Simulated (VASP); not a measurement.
Here is a VASP 6.6.1 calculation.

Contents of INCAR:

```
SYSTEM = HPbNO4
PREC = Accurate
ENCUT = 520
EDIFF = 1E-6
ISMEAR = 0
SIGMA = 0.01
LREAL = .FALSE.
LASPH = .TRUE.
NELM = 100
ALGO = Normal
ISIF = 2
LWAVE = .FALSE.
LCHARG = .FALSE.
GGA = PE
NBANDS = 31
```

Contents of KPOINTS:

```
Automatic mesh
0
G
  10 8 6
  0 0 0
```

POSCAR

```
HPbNO4
1.0
    3.8570681494      0.0017783249     -0.0365791937
    0.1735262665      4.3343640308     -0.0164671280
    0.7580297414      0.8387256721      5.8766205924
H Pb N O
1 1 1 4
Direct
    0.6151129107      0.8955890613      0.1984371123
    0.6459716153      0.4465069804      0.9168463375
    0.7147430649      0.2381040564      0.5005804354
    0.1695750965      0.4700692199      0.7776844298
    0.6291873440      0.9704467002      0.4984543376
    0.5642365524      0.9258274687      0.0384886123
    0.7802214161      0.4225045330      0.3195087251
```

Potentials or basis: VASP PAW PBE potentials, release 64 (H, Pb_d, N, O).

Command:

```console
$ cat potpaw_PBE.64/H/POTCAR potpaw_PBE.64/Pb_d/POTCAR potpaw_PBE.64/N/POTCAR potpaw_PBE.64/O/POTCAR > POTCAR
$ mpirun -np 1 vasp_std > vasp.out
```

Predict the band gap on the k mesh.

0.22 eV (least direct gap 0.33 eV).

Predict the largest force.

0.621 eV/Å.

Estimate the pressure.

0.6 GPa.

Forces on the atoms (eV/Å):
```
H    0.027 -0.008  0.097
Pb  -0.001  0.005 -0.004
N    0.131  0.353  0.306
O   -0.001 -0.002 -0.022
O   -0.188 -0.591  0.036
O   -0.022  0.003 -0.074
O    0.054  0.240 -0.339
```

Caveat: the standard files for N, O and F lose accuracy on very short bonds; spin-orbit coupling is left out, which moves the levels of the heavy elements. A k mesh can miss the band edges.

Timing: the PBE single point behind this (7 atoms in its input) needed 8.9 min (wall time) on one MPI rank of Intel Xeon 8481C. The host was shared with other jobs.
